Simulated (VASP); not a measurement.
# GaP (gw) (Imm2) in VASP: single point with PBEsol

Aim: the single point of GaP (gw) with PBEsol.

All numbers are computed with VASP 6.6.1; they aren't measurements. Logs are shortened: lines on timing, memory, paths and dates and some standing lists are left out, and cuts for length are marked.

## Step 1: The cell of the first run

Symmetry: Imm2, No. 44, orthorhombic system. The conventional cell has a = 3.845 Å, b = 3.884 Å, c = 5.414 Å, α = 90.00°, β = 90.00°, γ = 90.00°. Ga (site symmetry mm2) has 4 P at 2.36 Å within 3.1 Å. Within 3.1 Å of P (site symmetry mm2) lie 4 Ga at 2.36 Å.

## Step 2: Single point, PBEsol

Contents of INCAR:

```
  PREC = Accurate
  ENCUT = 500
  EDIFF = 1E-6
  ISMEAR = 0
  SIGMA = 0.01
  LREAL = F
  LASPH = T
  NELM = 120
  ALGO = Normal
  ISIF = 2
  LWAVE = F
  LCHARG = F
  GGA = PS
  NBANDS = 16
  GGA_COMPAT = F
```

Contents of KPOINTS:

```
regular mesh
0
Gamma
  4 4 4
```

Contents of POSCAR:

```
GaP
1.0
    0.0138030048      2.7326140998      2.7072444347
    2.7326140998      0.0138030048      2.7072444347
    2.7464171046      2.7464171046      0.0000000000
Ga P
1 1
Direct
    0.0007248571      0.0007248571     -0.0007248571
    0.2492751429      0.2492751429      0.2507248571
```

Potentials or basis: VASP PAW PBE potentials, release 64 (Ga_d, P).

Run with:

```sh
cat potpaw_PBE.64/Ga_d/POTCAR potpaw_PBE.64/P/POTCAR > POTCAR
mpirun -np 1 vasp_std > vasp.out
```

OUTCAR:

```text
PREC = Accurate
   ENCUT = 500
   EDIFF = 1E-6
   ISMEAR = 0
   LREAL = F
   LASPH = T
   NELM = 120
   ISIF = 2
   GGA = PS

 ion  position               nearest neighbor table
   1  0.001  0.001  0.999-   2 2.36   2 2.36   2 2.36   2 2.36
   2  0.249  0.249  0.251-   1 2.36   1 2.36   1 2.36   1 2.36

  LATTYP: Found a body centered orthorhombic cell.
 ALAT       =     3.8449795241
 B/A-ratio  =     1.0101537064
 C/A-ratio  =     1.4081970620

  Lattice vectors:

 A1 = (   2.7326140998,   0.0138030048,  -2.7072444347)
 A2 = (  -2.7326140998,  -0.0138030048,  -2.7072444347)
 A3 = (   0.0138030048,   2.7326140998,   2.7072444347)

Analysis of symmetry for initial positions (statically):
=====================================================================
 Subroutine PRICEL returns:
 Original cell was already a primitive cell.

 Routine SETGRP: Setting up the symmetry group for a
 body centered orthorhombic supercell.

 Subroutine GETGRP returns: Found  4 space group operations
 (whereof  4 operations were pure point group operations)
 out of a pool of  8 trial point group operations.

The static configuration has the point symmetry C_2v.

Analysis of symmetry for dynamics (positions and initial velocities):
=====================================================================
 Subroutine PRICEL returns:
 Original cell was already a primitive cell.

 Routine SETGRP: Setting up the symmetry group for a
 body centered orthorhombic supercell.

 Subroutine GETGRP returns: Found  4 space group operations
 (whereof  4 operations were pure point group operations)
 out of a pool of  8 trial point group operations.

The dynamic configuration has the point symmetry C_2v.

 Subroutine INISYM returns: Found  4 space group operations
 (whereof  4 operations are pure point group operations),
 and found     1 'primitive' translations

----------------------------------------------------------------------------------------

                                     Primitive cell

  volume of cell :      40.4299

  direct lattice vectors                    reciprocal lattice vectors
     0.013803005  2.732614100  2.707244435    -0.183903913  0.183903913  0.184689640
     2.732614100  0.013803005  2.707244435     0.183903913 -0.183903913  0.184689640
     2.746417105  2.746417105  0.000000000     0.182055376  0.182055376 -0.184689640

  length of vectors
     3.846627454  3.846627454  3.884020317     0.318985206  0.318985206  0.316857355

  position of ions in fractional coordinates (direct lattice)
     0.000724857  0.000724857  0.999275143
     0.249275143  0.249275143  0.250724857

  ion indices of the primitive-cell ions
   primitive index   ion index
                 1           1
                 2           2

----------------------------------------------------------------------------------------

 KPOINTS: regular mesh

Automatic generation of k-mesh.
 Grid dimensions read from file:
 generate k-points for:    4    4    4

 Generating k-lattice:

  Cartesian coordinates                     Fractional coordinates (reciprocal lattice)
    -0.045975978  0.045975978  0.046172410     0.250000000  0.000000000  0.000000000
     0.045975978 -0.045975978  0.046172410     0.000000000  0.250000000  0.000000000
     0.045513844  0.045513844 -0.046172410     0.000000000  0.000000000  0.250000000

  Length of vectors
     0.079746302  0.079746302  0.079214339

  Shift w.r.t. Gamma in fractional coordinates (k-lattice)
     0.000000000  0.000000000  0.000000000

 Subroutine IBZKPT returns following result:
 ===========================================

 Found     18 irreducible k-points:

 Following reciprocal coordinates:
            Coordinates               Weight
  0.000000  0.000000  0.000000      1.000000
  0.250000  0.000000  0.000000      4.000000
  0.500000  0.000000  0.000000      2.000000
  0.250000  0.250000  0.000000      2.000000
  0.500000  0.250000  0.000000      4.000000
 -0.250000  0.250000  0.000000      2.000000
[... 10 lines left out ...]
  0.250000  0.250000  0.500000      2.000000
 -0.250000  0.250000  0.500000      2.000000
   k-points           NKPTS =     18   k-points in BZ     NKDIM =     18   number of bands    NBANDS=     16
   number of dos      NEDOS =    301   number of ions     NIONS =      2
   total plane-waves  NPLWV =  21952
   dimension x,y,z NGX =    28 NGY =   28 NGZ =   28
   dimension x,y,z NGXF=    56 NGYF=   56 NGZF=   56
   ions per type =               1   1
   NGX,Y,Z   is equivalent  to a cutoff of  12.10, 12.10, 11.98 a.u.
   NGXF,Y,Z  is equivalent  to a cutoff of  24.20, 24.20, 23.97 a.u.
 SYSTEM =  unknown system
   PREC   = accura    normal or accurate (medium, high low for compatibility)
   ISTART =      0    job   : 0-new  1-cont  2-samecut
   ICHARG =      2    charge: 1-file 2-atom 10-const
   ISPIN  =      1    spin polarized calculation?
   LNONCOLLINEAR =      F non collinear calculations
   LSORBIT =      F    spin-orbit coupling
   LASPH  =      T    aspherical Exc in radial PAW
   ENCUT  =  500.0 eV  36.75 Ry    6.06 a.u.   7.01  7.01  7.08*2*pi/ulx,y,z
   NELM   =    120;   NELMIN=  2; NELMDL= -5     # of ELM steps
   EDIFF  = 0.1E-05   stopping-criterion for ELM
   LREAL  =      F    real-space projection
   EDIFFG = 0.1E-04   stopping-criterion for IOM
   NSW    =      0    number of steps for IOM
   IBRION =     -1    ionic relax: 0-MD 1-quasi-New 2-CG
   NFREE  =      0    steps in history (QN), initial steepest desc. (CG)
   ISIF   =      2    stress and relaxation
   ISYM   =      2    0-nonsym 1-usesym 2-fastsym
   POTIM  = 0.5000    time-step for ionic-motion
   TEBEG  =    0.0;   TEEND  =   0.0 temperature during run
   PSTRESS=    0.0 pullay stress
   NELECT =      18.0000    total number of electrons
   NUPDOWN=      -1.0000    fix difference up-down
   EMIN   =  10.00;   EMAX   =-10.00  energy-range for DOS
   EFERMI =   0.00;   METHOD = LEGACY
   ISMEAR =     0;   SIGMA  =   0.01  broadening in eV -4-tet -1-fermi 0-gaus
   EFERMI_NEDOS =   21; number of points for ismear=-14 and -15
   IALGO  =     38    algorithm
   IMIX   =      4    mixing-type and parameters
     AMIX     =   0.40;   BMIX     =  1.00
     AMIX_MAG =   1.60;   BMIX_MAG =  1.00
  volume/ion in A,a.u.               =      20.21       136.42
  Fermi-wavevector in a.u.,A,eV,Ry     =   1.250061  2.362273 21.261191  1.562653
  Thomas-Fermi vector in A             =   2.384073
   LORBIT       =      0    0 simple, 1 ext, 2 COOP (PROOUT), +10 PAW based schemes
   GGA     = PS    functional components
   LHFCALC =     F    Hartree Fock is set to
   AEXX    =    0.0000 exact exchange contribution
   IVDW    =     0    specifies the selected vdW correction
   LEPSILON=     F    determine dielectric tensor
   LRPA    =     F    only Hartree local field effects (RPA)
 non-spin polarized calculation
 Gauss-broadening in eV      SIGMA  =   0.01
  energy-cutoff  :      500.00
  volume of cell :       40.43
 maximum number of plane-waves:      1040
   NGX = 13   NGY = 13   NGZ = 15

 number of electron      18.0000013 magnetization

 Free energy of the ion-electron system (eV)
  ---------------------------------------------------
  ext. energy  EPLUGINS =         0.00000000
  ---------------------------------------------------
  free energy    TOTEN  =        -9.77110008 eV

  energy without entropy =       -9.77110008  energy(sigma->0) =       -9.77110008

 E-fermi :   4.7874     XC(G=0): -10.0080

 val. band max:        4.6640022142   @ k =   0.0000   0.0000   0.0000
 cond. band min:       6.0383319248   @ k =   0.5000   0.5000   0.0000
 fundamental gap:      1.3743297105
 Fermi energy:         4.7873937606

 k-point     1 :       0.0000    0.0000    0.0000
  band No.  band energies     occupation
      1      -9.9633      2.00000
      2      -9.9629      2.00000
      3      -9.9603      2.00000
      4      -9.8633      2.00000
      5      -9.8620      2.00000
      6      -7.9133      2.00000
[... 8 lines left out ...]
     15      14.2936      0.00000
     16      14.4616      0.00000

 k-point     2 :       0.2500    0.0000    0.0000
  band No.  band energies     occupation
      1     -10.0065      2.00000
      2      -9.9478      2.00000
      3      -9.9462      2.00000
      4      -9.8621      2.00000
      5      -9.8606      2.00000
      6      -7.1227      2.00000
[... 8 lines left out ...]
     15      13.5694      0.00000
     16      14.3001      0.00000

 k-point     3 :       0.5000    0.0000    0.0000
  band No.  band energies     occupation
      1     -10.0446      2.00000
      2      -9.9377      2.00000
      3      -9.9363      2.00000
      4      -9.8556      2.00000
      5      -9.8540      2.00000
      6      -5.7900      2.00000
[... 8 lines left out ...]
     15      16.2769      0.00000
     16      16.3265      0.00000

 k-point     4 :       0.2500    0.2500    0.0000
  band No.  band energies     occupation
      1     -10.0279      2.00000
      2      -9.9314      2.00000
      3      -9.9301      2.00000
      4      -9.8805      2.00000
      5      -9.8506      2.00000
      6      -6.8548      2.00000
[... 8 lines left out ...]
     15      15.2704      0.00000
     16      17.1791      0.00000

 k-point     5 :       0.5000    0.2500    0.0000
  band No.  band energies     occupation
      1     -10.0543      2.00000
      2      -9.9239      2.00000
      3      -9.9148      2.00000
      4      -9.8790      2.00000
      5      -9.8486      2.00000
      6      -5.4634      2.00000
[... 8 lines left out ...]
     15      16.3613      0.00000
     16      17.8033      0.00000

 k-point     6 :      -0.2500    0.2500    0.0000
  band No.  band energies     occupation
      1     -10.0384      2.00000
      2      -9.9326      2.00000
      3      -9.9281      2.00000
      4      -9.8634      2.00000
      5      -9.8613      2.00000
      6      -5.9926      2.00000
[... 8 lines left out ...]
     15      15.6521      0.00000
     16      17.9541      0.00000

 k-point     7 :       0.5000    0.5000    0.0000
  band No.  band energies     occupation
      1     -10.0787      2.00000
      2      -9.9012      2.00000
      3      -9.8977      2.00000
      4      -9.8954      2.00000
      5      -9.8392      2.00000
      6      -4.8648      2.00000
[... 8 lines left out ...]
     15      17.0067      0.00000
     16      17.5564      0.00000

 k-point     8 :      -0.0000   -0.0000    0.2500
  band No.  band energies     occupation
      1     -10.0046      2.00000
      2      -9.9486      2.00000
      3      -9.9466      2.00000
      4      -9.8627      2.00000
      5      -9.8601      2.00000
      6      -7.1365      2.00000
[... 8 lines left out ...]
     15      13.5544      0.00000
     16      14.3451      0.00000

 k-point     9 :       0.2500    0.0000    0.2500
  band No.  band energies     occupation
      1     -10.0293      2.00000
      2      -9.9305      2.00000
      3      -9.9290      2.00000
      4      -9.8786      2.00000
      5      -9.8521      2.00000
      6      -6.8713      2.00000
[... 8 lines left out ...]
     15      15.3675      0.00000
     16      17.1060      0.00000
[... 58 lines left out ...]
 k-point    13 :      -0.2500    0.5000    0.2500
  band No.  band energies     occupation
      1     -10.0590      2.00000
      2      -9.9239      2.00000
      3      -9.9021      2.00000
      4      -9.8790      2.00000
      5      -9.8531      2.00000
      6      -4.7903      2.00000
[... 8 lines left out ...]
     15      16.5523      0.00000
     16      18.3756      0.00000

 k-point    14 :      -0.0000   -0.0000    0.5000
  band No.  band energies     occupation
      1     -10.0414      2.00000
      2      -9.9386      2.00000
      3      -9.9366      2.00000
      4      -9.8574      2.00000
      5      -9.8534      2.00000
      6      -5.8349      2.00000
[... 8 lines left out ...]
     15      16.1424      0.00000
     16      16.3716      0.00000

 k-point    15 :       0.2500    0.0000    0.5000
  band No.  band energies     occupation
      1     -10.0534      2.00000
      2      -9.9235      2.00000
      3      -9.9148      2.00000
      4      -9.8770      2.00000
      5      -9.8509      2.00000
      6      -5.5091      2.00000
[... 8 lines left out ...]
     15      16.3073      0.00000
     16      17.7109      0.00000

 k-point    16 :       0.5000    0.0000    0.5000
  band No.  band energies     occupation
      1     -10.0789      2.00000
      2      -9.8986      2.00000
      3      -9.8963      2.00000
      4      -9.8958      2.00000
      5      -9.8413      2.00000
      6      -4.9064      2.00000
[... 8 lines left out ...]
     15      17.0376      0.00000
     16      17.5734      0.00000

 k-point    17 :       0.2500    0.2500    0.5000
  band No.  band energies     occupation
      1     -10.0358      2.00000
      2      -9.9324      2.00000
      3      -9.9296      2.00000
      4      -9.8631      2.00000
      5      -9.8623      2.00000
      6      -6.0368      2.00000
[... 8 lines left out ...]
     15      15.3709      0.00000
     16      17.7014      0.00000

 k-point    18 :      -0.2500    0.2500    0.5000
  band No.  band energies     occupation
      1     -10.0591      2.00000
      2      -9.9236      2.00000
      3      -9.9020      2.00000
      4      -9.8768      2.00000
      5      -9.8551      2.00000
      6      -4.8054      2.00000
[... 8 lines left out ...]
     15      16.3892      0.00000
     16      18.2437      0.00000

------------------------ aborting loop because EDIFF is reached ----------------------------------------

  FORCE on cell =-STRESS in cart. coord.  units (eV):
  Direction    XX          YY          ZZ          XY          YZ          ZX
  --------------------------------------------------------------------------------------
  -------------------------------------------------------------------------------------
  Total       -0.0872018     -0.0872018      0.0850216     -0.1650114      0.0000000      0.0000000
  in kB       -3.4556748     -3.4556748      3.3692767     -6.5391535      0.0000000      0.0000000
  external PRESSURE =      -1.1806910 kB  Pullay stress =       0.0000000 kB

 VOLUME and BASIS-vectors are now :
 -----------------------------------------------------------------------------
  energy-cutoff  :      500.00
  volume of cell :       40.43
      direct lattice vectors                 reciprocal lattice vectors
     0.013803005  2.732614100  2.707244435    -0.183903913  0.183903913  0.184689640
     2.732614100  0.013803005  2.707244435     0.183903913 -0.183903913  0.184689640
     2.746417105  2.746417105  0.000000000     0.182055376  0.182055376 -0.184689640

 POSITION                                       TOTAL-FORCE (eV/Angst)
 -----------------------------------------------------------------------------------
      2.74642      2.74642      0.00392        -0.000000     -0.000000     -0.006264
      1.37321      1.37321      1.34970         0.000000      0.000000      0.006264
 -----------------------------------------------------------------------------------
    total drift:                                0.000001      0.000001     -0.000274

  FREE ENERGIE OF THE ION-ELECTRON SYSTEM (eV)
  ---------------------------------------------------
  free  energy   TOTEN  =        -9.7711000769 eV

  energy  without entropy=       -9.7711000769  energy(sigma->0) =       -9.77110008
```

Run time: 21 s. Hardware: 1 thread of AMD EPYC 7R13, shared host; peak memory 0.12 GiB.

What came out:

```yaml
Free_energy: -9.7711 eV
Pressure: -0.1 GPa
Largest_force: 0.006 eV/Å
Band_gap_on_the_k_mesh: 1.37 eV, indirect (least direct gap 1.71 eV)
```

Forces in eV/Å, atoms in the order of the input:
```
Ga   0.000  0.000 -0.006
P    0.000  0.000  0.006
```

Caveat: the k points lie up to 0.50 Å⁻¹ apart; the PAW data sets were made with another functional, which shifts forces and pressure a little. A k mesh can miss the band edges.
